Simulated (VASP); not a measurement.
Write the native input for VASP 6.6.1 that does the following.

* Task: single point
* Functional: PBEsol
* Potentials or basis: VASP PAW PBE potentials, release 64 (W_sv, S)
* Cutoff: 400 eV
* k mesh: 3 × 3 × 1
* Occupations: gaussian, width 0.02 eV
* Spin: collinear spin, zero start
* Starting moments: [0.0, 0.0, 0.0, 0.0, 0.0, 0.0, 0.0, 0.0, 0.0, 0.0, 0.0, 0.0, 0.0] μB
* Dipole correction: no
* Further INCAR settings: ALGO = Normal; EDIFF = 1e-06; NBANDS = 71; NELMDL = -8

The structure of W4S9 lies in POSCAR:

```
W4S9
1.0
    6.3600000000      0.0000000000      0.0000000000
   -3.1800000000      5.5079220000      0.0000000000
    0.0000000000      0.0000000000     16.1500000000
W S
4 9
Direct
   -0.0058423431     -0.0033161327      0.1605722601
   -0.0007430454      0.4992318337      0.1613224768
    0.5018132687     -0.0033168589      0.1605667492
    0.5018154981      0.5043448328      0.1605569040
    0.3326167930      0.1659291835      0.2543997523
    0.3325795309      0.1658857914      0.0664075542
    0.3333102285      0.6662478154      0.2577975851
    0.3306889549      0.6649596708      0.0640060062
    0.8322448199      0.1652185706      0.2578076161
    0.8335496881      0.1678015774      0.0640088545
    0.8322228018      0.6662336540      0.2578019814
    0.8335615204      0.6649667515      0.0640069350
    0.3326311207      1.1659329961      0.3741506502
```

These files were run (other wordings do the same):

INCAR

```
SYSTEM = W4S9
PREC = Accurate
ENCUT = 400
EDIFF = 1E-6
ISMEAR = 0
SIGMA = 0.02
LREAL = .False.
LASPH = .True.
NELM = 200
ALGO = Normal
ISIF = 2
LWAVE = .False.
LCHARG = .True.
ISPIN = 2
MAGMOM = 0 0 0 0 0 0 0 0 0 0 0 0 0
LORBIT = 11
LMAXMIX = 4
GGA = PS
LELF = .True.
LVHAR = .True.
NBANDS = 71
GGA_COMPAT = .False.
NELMDL = -8
```

KPOINTS

```
Automatic mesh
0
Gamma
  3 3 1
  0 0 0
```

Potentials or basis: VASP PAW PBE potentials, release 64 (W_sv, S).

The run is started by

```sh
$ cat potpaw_PBE.64/W_sv/POTCAR potpaw_PBE.64/S/POTCAR > POTCAR
$ mpirun -np 1 vasp_std > vasp.out
```

Results of the run:

```
Largest force                                         : 0.170 eV/Å
Band gap on the k mesh                                : 1.53 eV
Net moment                                            : 0.00 μB per cell
Valence electrons inside the program's atomic spheres : W 12.07, 12.04 (each value once); S 3.66, 3.70, 3.69 (each value once)
```

Caveat: there is no dipole correction, which matters where the two faces differ; the PAW data sets were made with another functional, which shifts forces and pressure a little; spin-orbit coupling is left out, which moves the levels of the heavy elements.

It took 15 min on 1 thread of Oxide Virtual Turin-like Processor, with other jobs on the host, peak memory 0.63 GiB.
